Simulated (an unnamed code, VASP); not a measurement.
AlN in VASP and in the unnamed code

```
CELL_PARAMETERS angstrom
2.72500 0.00000 0.00000
0.00000 2.72500 0.00000
0.00000 0.00000 3.52420
ATOMIC_POSITIONS crystal
Al 0.00000 0.00000 0.00000
N 0.50000 0.50000 0.50000
```

Change from the starting cell: species swapped into the MnPt type (P4/mmm, No. 123).

Alike in both runs: task relaxation of cell and atoms; functional PBE; k mesh 5 × 5 × 4; occupations gaussian, width 0.15 eV; no spin polarisation.

```csv
,VASP,unnamed code
version,VASP 6.6.1,unnamed code
potentials or method,"VASP PAW PBE potentials, release 64 (Al, N), cutoff 600 eV","scalar-relativistic, plane waves, PAW"
valence electrons in the cell,8,8
```

|  | VASP | unnamed code | unnamed code less VASP |
| --- | --- | --- | --- |
| gap on the k mesh at the Fermi level, each at its own relaxed structure (eV) | none | none | - |
| relaxed volume (Å³/atom) | 8.95 | 8.92 | -0.031 |
| relaxed cell length with the largest relative difference (Å) | 2.616 | 2.610 | -0.0061 |

A gap of «none» marks a metal or a gap that the smearing closes.

The k mesh is coarse, so the values compare programs but aren't converged. Noted on VASP's run: the volume moved by over 15 %.

Cost of the runs:

- unnamed code: 5.2 s of wall time on 1 thread of an Arm Neoverse V1, started by `dft run input.yaml --threads 1 --pin off --max-ram 2560MiB --backend cpu --events-out ev --progress --plain --runs-dir out`.

Each time is that of a single run on a shared host, so it is rough. The unnamed code's time covers its whole relaxation, of 11 steps. The unnamed code was a development build.
